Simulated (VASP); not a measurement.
# Be (Fd-3m) in VASP: further runs

The runs below take Be through single point, with PBE.

Program: VASP 6.6.1. These are calculated values, not measurements. Logs are shortened: lines on timing, memory, paths and dates and some standing lists are left out, and cuts for length are marked.

### 1 The cell of the first run

The structure is cubic, space group Fd-3m (No. 227). Conventional cell: a = 4.798 Å, b = 4.798 Å, c = 4.798 Å, α = 90.00°, β = 90.00°, γ = 90.00°. Within 2.8 Å of Be (site symmetry -43m) lie 4 Be at 2.08 Å.

This isn't the form of Be at room conditions, which is hcp.

### 2 Single point, PBE

The input, INCAR:

```
SYSTEM = Be
  PREC = Accurate
  ENCUT = 520
  EDIFF = 1E-6
  ISMEAR = -1
  SIGMA = 0.06122561905347299
  LREAL = .False.
  LASPH = .True.
  NELM = 80
  ALGO = Normal
  ISIF = 2
  LWAVE = .False.
  LCHARG = .False.
  GGA = PE
  NBANDS = 9
```

The input, KPOINTS:

```
Automatic mesh
0
Gamma
  38 38 38
  0 0 0
```

The input, POSCAR:

```
Be
1.0
    0.0000000000      2.3990815178      2.3990815178
    2.3990815178      0.0000000000      2.3990815178
    2.3990815178      2.3990815178      0.0000000000
Be
2
Direct
    0.0000000000      0.0000000000      0.0000000000
    0.2500000000      0.2500000000      0.2500000000
```

Potentials or basis: VASP PAW PBE potentials, release 64 (Be).

Started as:

```console
> cat potpaw_PBE.64/Be/POTCAR > POTCAR
> mpirun -np 1 vasp_std > vasp.out
```

OUTCAR:

```text
SYSTEM = Be
   PREC = Accurate
   ENCUT = 520
   EDIFF = 1E-6
   ISMEAR = -1
   LREAL = .False.
   LASPH = .True.
   NELM = 80
   ISIF = 2
   GGA = PE

 ion  position               nearest neighbor table
   1  0.000  0.000  0.000-   2 2.08   2 2.08   2 2.08   2 2.08
   2  0.250  0.250  0.250-   1 2.08   1 2.08   1 2.08   1 2.08

  LATTYP: Found a face centered cubic cell.
 ALAT       =     4.7981630356

  Lattice vectors:

 A1 = (   0.0000000000,   2.3990815178,   2.3990815178)
 A2 = (   2.3990815178,   0.0000000000,   2.3990815178)
 A3 = (   2.3990815178,   2.3990815178,   0.0000000000)

Analysis of symmetry for initial positions (statically):
=====================================================================
 Subroutine PRICEL returns:
 Original cell was already a primitive cell.

 Routine SETGRP: Setting up the symmetry group for a
 face centered cubic supercell.

 Subroutine GETGRP returns: Found 48 space group operations
 (whereof 24 operations were pure point group operations)
 out of a pool of 48 trial point group operations.

The static configuration has the point symmetry T_d .
 The point group associated with its full space group is O_h .

Analysis of symmetry for dynamics (positions and initial velocities):
=====================================================================
 Subroutine PRICEL returns:
 Original cell was already a primitive cell.

 Routine SETGRP: Setting up the symmetry group for a
 face centered cubic supercell.

 Subroutine GETGRP returns: Found 48 space group operations
 (whereof 24 operations were pure point group operations)
 out of a pool of 48 trial point group operations.

The dynamic configuration has the point symmetry T_d .
 The point group associated with its full space group is O_h .

 Subroutine INISYM returns: Found 48 space group operations
 (whereof 24 operations are pure point group operations),
 and found     1 'primitive' translations

----------------------------------------------------------------------------------------

                                     Primitive cell

  volume of cell :      27.6163

  direct lattice vectors                    reciprocal lattice vectors
     0.000000000  2.399081518  2.399081518    -0.208413093  0.208413093  0.208413093
     2.399081518  0.000000000  2.399081518     0.208413093 -0.208413093  0.208413093
     2.399081518  2.399081518  0.000000000     0.208413093  0.208413093 -0.208413093

  length of vectors
     3.392813620  3.392813620  3.392813620     0.360982066  0.360982066  0.360982066

  position of ions in fractional coordinates (direct lattice)
     0.000000000  0.000000000  0.000000000
     0.250000000  0.250000000  0.250000000

  ion indices of the primitive-cell ions
   primitive index   ion index
                 1           1
                 2           2

----------------------------------------------------------------------------------------

 KPOINTS: Automatic mesh

Automatic generation of k-mesh.
 Grid dimensions read from file:
 generate k-points for:   38   38   38

 Generating k-lattice:

  Cartesian coordinates                     Fractional coordinates (reciprocal lattice)
    -0.005484555  0.005484555  0.005484555     0.026315789  0.000000000  0.000000000
     0.005484555 -0.005484555  0.005484555     0.000000000  0.026315789  0.000000000
     0.005484555  0.005484555 -0.005484555     0.000000000  0.000000000  0.026315789

  Length of vectors
     0.009499528  0.009499528  0.009499528

  Shift w.r.t. Gamma in fractional coordinates (k-lattice)
     0.000000000  0.000000000  0.000000000

 Subroutine IBZKPT returns following result:
 ===========================================

 Found   1440 irreducible k-points:

 Following reciprocal coordinates:
            Coordinates               Weight
  0.000000  0.000000  0.000000      1.000000
  0.026316  0.000000  0.000000      8.000000
  0.052632  0.000000  0.000000      8.000000
  0.078947  0.000000  0.000000      8.000000
  0.105263  0.000000  0.000000      8.000000
  0.131579  0.000000  0.000000      8.000000
[... 16 lines left out ...]
  0.078947  0.026316  0.000000     24.000000
  0.105263  0.026316  0.000000     24.000000
 [... further k-points ...]
   k-points           NKPTS =   1440   k-points in BZ     NKDIM =   1440   number of bands    NBANDS=      9
   number of dos      NEDOS =    301   number of ions     NIONS =      2
   total plane-waves  NPLWV =  21952
   dimension x,y,z NGX =    28 NGY =   28 NGZ =   28
   dimension x,y,z NGXF=    56 NGYF=   56 NGZF=   56
   ions per type =               2
   NGX,Y,Z   is equivalent  to a cutoff of  13.72, 13.72, 13.72 a.u.
   NGXF,Y,Z  is equivalent  to a cutoff of  27.44, 27.44, 27.44 a.u.
 SYSTEM =  Be
   PREC   = accura    normal or accurate (medium, high low for compatibility)
   ISTART =      0    job   : 0-new  1-cont  2-samecut
   ICHARG =      2    charge: 1-file 2-atom 10-const
   ISPIN  =      1    spin polarized calculation?
   LNONCOLLINEAR =      F non collinear calculations
   LSORBIT =      F    spin-orbit coupling
   LASPH  =      T    aspherical Exc in radial PAW
   ENCUT  =  520.0 eV  38.22 Ry    6.18 a.u.   6.31  6.31  6.31*2*pi/ulx,y,z
   NELM   =     80;   NELMIN=  2; NELMDL= -5     # of ELM steps
   EDIFF  = 0.1E-05   stopping-criterion for ELM
   LREAL  =      F    real-space projection
   EDIFFG = 0.1E-04   stopping-criterion for IOM
   NSW    =      0    number of steps for IOM
   IBRION =     -1    ionic relax: 0-MD 1-quasi-New 2-CG
   NFREE  =      0    steps in history (QN), initial steepest desc. (CG)
   ISIF   =      2    stress and relaxation
   ISYM   =      2    0-nonsym 1-usesym 2-fastsym
   POTIM  = 0.5000    time-step for ionic-motion
   TEBEG  =    0.0;   TEEND  =   0.0 temperature during run
   PSTRESS=    0.0 pullay stress
   NELECT =       4.0000    total number of electrons
   NUPDOWN=      -1.0000    fix difference up-down
   EMIN   =  10.00;   EMAX   =-10.00  energy-range for DOS
   EFERMI =   0.00;   METHOD = LEGACY
   ISMEAR =    -1;   SIGMA  =   0.06  broadening in eV -4-tet -1-fermi 0-gaus
   EFERMI_NEDOS =   21; number of points for ismear=-14 and -15
   IALGO  =     38    algorithm
   IMIX   =      4    mixing-type and parameters
     AMIX     =   0.40;   BMIX     =  1.00
     AMIX_MAG =   1.60;   BMIX_MAG =  1.00
  volume/ion in A,a.u.               =      13.81        93.18
  Fermi-wavevector in a.u.,A,eV,Ry     =   0.859752  1.624696 10.057064  0.739173
  Thomas-Fermi vector in A             =   1.977154
   LORBIT       =      0    0 simple, 1 ext, 2 COOP (PROOUT), +10 PAW based schemes
   GGA     = PE    functional components
   LHFCALC =     F    Hartree Fock is set to
   AEXX    =    0.0000 exact exchange contribution
   IVDW    =     0    specifies the selected vdW correction
   LEPSILON=     F    determine dielectric tensor
   LRPA    =     F    only Hartree local field effects (RPA)
 non-spin polarized calculation
  energy-cutoff  :      520.00
  volume of cell :       27.62
 maximum number of plane-waves:       757
 NGX is ok and might be reduce to    28

 number of electron       4.0000000 magnetization

 Free energy of the ion-electron system (eV)
  ---------------------------------------------------
  ext. energy  EPLUGINS =         0.00000000
  ---------------------------------------------------
  free energy    TOTEN  =        -4.25306141 eV

  energy without entropy =       -4.24176831  energy(sigma->0) =       -4.24741486

 E-fermi :   2.1162     XC(G=0):  -8.7295

 val. band max:        2.1160930766   @ k =  -0.3158   0.4474   0.1579
 cond. band min:       2.1162036114   @ k =   0.2895   0.0000   0.0000
 fundamental gap:      0.0001105347
 Fermi energy:         2.1161974142

 k-point     1 :       0.0000    0.0000    0.0000
  band No.  band energies     occupation
      1      -5.4324      2.00000
      2       7.0881      0.00000
      3       7.0881      0.00000
      4       7.0881      0.00000
      5       9.6775      0.00000
      6       9.6775      0.00000
      7       9.6775      0.00000
      8      16.9304      0.00000
      9      17.1465      0.00000

 k-point     2 :       0.0263    0.0000    0.0000
  band No.  band energies     occupation
      1      -5.4216      2.00000
      2       6.9798      0.00000
      3       7.0598      0.00000
      4       7.0598      0.00000
      5       9.7140      0.00000
      6       9.7140      0.00000
      7       9.7629      0.00000
      8      16.8894      0.00000
      9      17.1687      0.00000

 k-point     3 :       0.0526    0.0000    0.0000
  band No.  band energies     occupation
      1      -5.3892      2.00000
      2       6.6914      0.00000
      3       6.9802      0.00000
      4       6.9802      0.00000
      5       9.8171      0.00000
      6       9.8171      0.00000
      7       9.9828      0.00000
      8      16.7753      0.00000
      9      17.2339      0.00000

 k-point     4 :       0.0789    0.0000    0.0000
  band No.  band energies     occupation
      1      -5.3352      2.00000
      2       6.2890      0.00000
      3       6.8621      0.00000
      4       6.8621      0.00000
      5       9.9715      0.00000
      6       9.9715      0.00000
      7      10.2726      0.00000
      8      16.6087      0.00000
      9      17.3388      0.00000

 k-point     5 :       0.1053    0.0000    0.0000
  band No.  band energies     occupation
      1      -5.2597      2.00000
      2       5.8210      0.00000
      3       6.7196      0.00000
      4       6.7196      0.00000
      5      10.1583      0.00000
      6      10.1583      0.00000
      7      10.5859      0.00000
      8      16.4104      0.00000
      9      17.4889      0.00000

 k-point     6 :       0.1316    0.0000    0.0000
  band No.  band energies     occupation
      1      -5.1627      2.00000
      2       5.3158      0.00000
      3       6.5646      0.00000
      4       6.5646      0.00000
      5      10.3589      0.00000
      6      10.3589      0.00000
      7      10.8974      0.00000
      8      16.1969      0.00000
      9      17.2236      0.00000
[... 169 lines left out ...]
 k-point    21 :       0.0263    0.0263    0.0000
  band No.  band energies     occupation
      1      -5.4180      2.00000
      2       6.9936      0.00000
      3       6.9936      0.00000
      4       7.0592      0.00000
      5       9.6645      0.00000
      6       9.7887      0.00000
      7       9.7887      0.00000
      8      16.8613      0.00000
      9      17.1762      0.00000

 k-point    22 :       0.0526    0.0263    0.0000
  band No.  band energies     occupation
      1      -5.3928      2.00000
      2       6.7811      0.00000
      3       6.8831      0.00000
      4       7.0348      0.00000
      5       9.6871      0.00000
      6       9.9234      0.00000
      7       9.9632      0.00000
      8      16.7305      0.00000
      9      17.2270      0.00000

 k-point    23 :       0.0789    0.0263    0.0000
  band No.  band energies     occupation
      1      -5.3460      2.00000
      2       6.4188      0.00000
      3       6.7426      0.00000
      4       6.9720      0.00000
      5       9.7762      0.00000
      6      10.1016      0.00000
      7      10.2288      0.00000
      8      16.5246      0.00000
      9      17.3170      0.00000

 k-point    24 :       0.1053    0.0263    0.0000
  band No.  band energies     occupation
      1      -5.2777      2.00000
      2       5.9747      0.00000
      3       6.5851      0.00000
      4       6.8687      0.00000
      5       9.9178      0.00000
      6      10.3058      0.00000
      7      10.5321      0.00000
      8      16.2791      0.00000
      9      17.4405      0.00000

 [... further k-points ...]

------------------------ aborting loop because EDIFF is reached ----------------------------------------

  FORCE on cell =-STRESS in cart. coord.  units (eV):
  Direction    XX          YY          ZZ          XY          YZ          ZX
  --------------------------------------------------------------------------------------
  -------------------------------------------------------------------------------------
  Total        0.5251506      0.5251506      0.5251506      0.0000000      0.0000000      0.0000000
  in kB       30.4669810     30.4669810     30.4669810      0.0000000      0.0000000      0.0000000
  external PRESSURE =      30.4669810 kB  Pullay stress =       0.0000000 kB

 VOLUME and BASIS-vectors are now :
 -----------------------------------------------------------------------------
  energy-cutoff  :      520.00
  volume of cell :       27.62
      direct lattice vectors                 reciprocal lattice vectors
     0.000000000  2.399081518  2.399081518    -0.208413093  0.208413093  0.208413093
     2.399081518  0.000000000  2.399081518     0.208413093 -0.208413093  0.208413093
     2.399081518  2.399081518  0.000000000     0.208413093  0.208413093 -0.208413093

 POSITION                                       TOTAL-FORCE (eV/Angst)
 -----------------------------------------------------------------------------------
      0.00000      0.00000      0.00000        -0.000000     -0.000000      0.000000
      1.19954      1.19954      1.19954         0.000000      0.000000     -0.000000
 -----------------------------------------------------------------------------------
    total drift:                                0.000000      0.000000     -0.000000

  FREE ENERGIE OF THE ION-ELECTRON SYSTEM (eV)
  ---------------------------------------------------
  free  energy   TOTEN  =        -4.2530614116 eV

  energy  without entropy=       -4.2417683113  energy(sigma->0) =       -4.24741486
```

Wall time 4.8 min (1 thread of Intel Xeon 8481C, shared host); peak memory 0.41 GiB.

What came out:

```yaml
Free_energy: -4.2531 eV
Pressure: 3.0 GPa
Band_gap_on_the_k_mesh: zero (bands 2 and 3 overlap by 6.59 eV)
```

Levels at points of the mesh, in eV from the Fermi level:
```
           k point  band 1  band 2  band 3  band 4  band 5  band 6
(0.00, 0.00, 0.00)   -7.55    4.97    4.97    4.97    7.56    7.56
(0.50, 0.00, 0.00)   -3.72   -3.70    3.15    3.15    8.73    8.73
(0.50, 0.50, 0.00)   -2.47   -2.47    0.73    0.73    6.44    6.44
```

Caveat: the cell stands under pressure.

### 3 Single point, PBE

This run uses another cell than the first one, of 15.57 Å³/atom.

The input, INCAR:

```
SYSTEM = Be
ALGO = Normal
EDIFF = 1E-7
ENCUT = 520
GGA = PE
ISIF = 2
ISMEAR = -1
LASPH = .TRUE.
LCHARG = .FALSE.
LREAL = .FALSE.
LWAVE = .FALSE.
NBANDS = 9
NELM = 60
PREC = Accurate
SIGMA = 0.06122561905347299
```

The input, KPOINTS:

```
k-points
0
G
  19 19 19
  0 0 0
```

The input, POSCAR:

```
Be
1.0
    0.0000000000      2.4971100098      2.4971100098
    2.4971100098      0.0000000000      2.4971100098
    2.4971100098      2.4971100098      0.0000000000
Be
2
Direct
    0.0000000000      0.0000000000      0.0000000000
    0.2500000000      0.2500000000      0.2500000000
```

Potentials or basis: VASP PAW PBE potentials, release 64 (Be).

Started as:

```console
> cat potpaw_PBE.64/Be/POTCAR > POTCAR
> mpirun -np 1 vasp_std > vasp.out
```

Run time: 19 s. Hardware: 1 thread of Intel Xeon 8481C, shared host; peak memory 0.19 GiB.

It converged, with:

- Free energy: -4.2569 eV
- Pressure: -2.3 GPa
- Band gap on the k mesh: zero (bands 2 and 3 overlap by 5.92 eV)

Levels at points of the mesh, in eV from the Fermi level:
```tsv
k point	band 1	band 2	band 3	band 4	band 5	band 6	band 7
(0.00, 0.00, 0.00)	-7.07	4.55	4.55	4.55	7.03	7.03	7.03
```

### 4 Single point, PBE

This run uses another cell than the first one, of 14.10 Å³/atom.

The input, INCAR:

```
SYSTEM = Be
PREC = Accurate
ENCUT = 520
EDIFF = 1E-6
ISMEAR = -1
SIGMA = 0.06122561905347299
LREAL = .FALSE.
LASPH = .TRUE.
NELM = 80
ALGO = Normal
ISIF = 2
LWAVE = .FALSE.
LCHARG = .FALSE.
GGA = PE
NBANDS = 9
```

The input, KPOINTS:

```
regular mesh
0
G
  19 19 19
  0 0 0
```

The input, POSCAR:

```
Be
1.0
    0.0000000000      2.4159770147      2.4159770147
    2.4159770147      0.0000000000      2.4159770147
    2.4159770147      2.4159770147      0.0000000000
Be
2
Direct
    0.0000000000      0.0000000000      0.0000000000
    0.2500000000      0.2500000000      0.2500000000
```

Started as:

```console
> cat potpaw_PBE.64/Be/POTCAR > POTCAR
> mpirun -np 1 vasp_std > vasp.out
```

Run time: 22 s. Hardware: 1 thread of Intel Xeon 8481C, shared host; peak memory 0.18 GiB.

Results (log left out):

```yaml
Free_energy: -4.2631 eV
Pressure: 1.9 GPa
Band_gap_on_the_k_mesh: zero (bands 2 and 3 overlap by 6.47 eV)
```

Levels at points of the mesh, in eV from the Fermi level:
| k point | band 1 | band 2 | band 3 | band 4 | band 5 |
| --- | --- | --- | --- | --- | --- |
| (0.00, 0.00, 0.00) | -7.47 | 4.89 | 4.89 | 4.89 | 7.46 |

[end of part 1 of 2]

The gap in the log of VASP goes by the Fermi energy; the results here count the filled bands.